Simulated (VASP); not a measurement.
Write the native input for VASP 6.6.1 that does the following.

| Property | Result |
| --- | --- |
| Task | single point |
| Functional | LDA |
| Potentials or basis | VASP PAW LDA potentials, release 64 (Bi_d, Te) |
| Cutoff | 520 eV |
| k mesh | 6 × 6 × 6 |
| Occupations | fermi-dirac, width 0.1 eV |
| Spin | no spin polarisation |
| Dipole correction | no |
| k mesh for the DOS | 9 × 9 × 9 |
| Occupations for the DOS | tetrahedron |
| Further INCAR settings | ALGO = Normal; EDIFF = 1e-06 |

Crystal: Bi2Te3.

```
CELL_PARAMETERS angstrom
2.17827 1.25763 9.80111
-2.17827 1.25763 9.80111
0.00000 -2.51525 9.80111
ATOMIC_POSITIONS crystal
Bi 0.19142 0.19142 0.19142
Bi 0.59857 0.59857 0.59857
Te 0.39501 0.39501 0.39501
Te 0.79590 0.79590 0.79590
Te 0.99410 0.99410 0.99410
```

The input as run:

POSCAR

```
Bi2Te3
1.0
    2.1782724422      1.2576261809      9.8011089142
   -2.1782724422      1.2576261809      9.8011089142
    0.0000000000     -2.5152523617      9.8011089142
Bi Te
2 3
Direct
    0.1914226596      0.1914226596      0.1914226596
    0.5985662934      0.5985662934      0.5985662934
    0.3950117822      0.3950117822      0.3950117822
    0.7958995715      0.7958995715      0.7958995715
   -0.0059003067     -0.0059003067     -0.0059003067
```

INCAR.step1

```
ALGO = Normal
EDIFF = 1E-6
ENCUT = 520
ISIF = 2
ISMEAR = -1
LASPH = T
LCHARG = T
LREAL = F
LWAVE = F
NBANDS = 32
NELM = 80
PREC = Accurate
SIGMA = 0.1
```

KPOINTS.step1

```
k-points
0
Gamma
  6 6 6
```

INCAR.step2

```
ALGO = Normal
EDIFF = 1E-6
ENCUT = 520
ICHARG = 11
ISIF = 2
ISMEAR = -5
LASPH = T
LCHARG = F
LORBIT = 11
LREAL = F
LWAVE = F
NEDOS = 2001
NELM = 80
PREC = Accurate
SIGMA = 0.1
```

KPOINTS.step2

```
k-points
0
Gamma
  9 9 9
```

Potentials or basis: VASP PAW LDA potentials, release 64 (Bi_d, Te).

Run with:

```console
$ cat potpaw_LDA.64/Bi_d/POTCAR potpaw_LDA.64/Te/POTCAR > POTCAR
$ cp INCAR.step1 INCAR
$ cp KPOINTS.step1 KPOINTS
$ mpirun -np 1 vasp_std > vasp.out
$ cp INCAR.step2 INCAR
$ cp KPOINTS.step2 KPOINTS
$ mpirun -np 1 vasp_std > vasp.out
```

It gave:

```yaml
Valence_electrons_inside_the_program's_atomic_spheres: Bi 12.78; Te 3.33, 3.30 (each value once)
```

Wall time 34 min on 1 thread of Intel(R) Xeon(R) Platinum 8259CL CPU @ 2.50GHz (Skylake/Cascade Lake), on a shared host, peak memory 0.78 GiB.
